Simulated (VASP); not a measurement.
Input of a VASP 6.6.1 run:

Contents of INCAR:

```
SYSTEM = CoSi
PREC = Accurate
ENCUT = 520
EDIFF = 1E-6
ISMEAR = -1
SIGMA = 0.05
LREAL = .FALSE.
LASPH = .TRUE.
NELM = 100
ALGO = Normal
ISIF = 2
LWAVE = .FALSE.
LCHARG = .FALSE.
GGA = PE
NBANDS = 36
```

The input KPOINTS:

```
regular mesh
0
G
  8 8 8
  0 0 0
```

The input POSCAR:

```
CoSi
1.0
    4.4307963486      0.0000000000      0.0000000000
    0.0000000000      4.4307963486      0.0000000000
    0.0000000000      0.0000000000      4.4307963486
Co Si
4 4
Direct
    0.1449932352      0.1449932352      0.1449932352
    0.6449932352      0.3550067648      0.8550067648
    0.8550067648      0.6449932352      0.3550067648
    0.3550067648      0.8550067648      0.6449932352
    0.8431861008      0.8431861008      0.8431861008
    1.3431861008     -0.3431861008      0.1568138992
    0.1568138992      1.3431861008     -0.3431861008
   -0.3431861008      0.1568138992      1.3431861008
```

Potentials or basis: VASP PAW PBE potentials, release 64 (Co, Si).

Command:

```console
$ cat potpaw_PBE.64/Co/POTCAR potpaw_PBE.64/Si/POTCAR > POTCAR
$ mpirun -np 1 vasp_std > vasp.out
```

(1) Predict the pressure.

(2) Predict the band gap on the k mesh.

Answers

(1) -0.1 GPa.

(2) zero (bands 26 and 27 overlap by 0.21 eV).

Caveat: the run has no spin polarisation.

Timing: the PBE single point behind this (8 atoms in its input) needed 58 s of wall time on one MPI rank of Intel Xeon 6975P-C (Granite Rapids). The host was shared with other jobs.
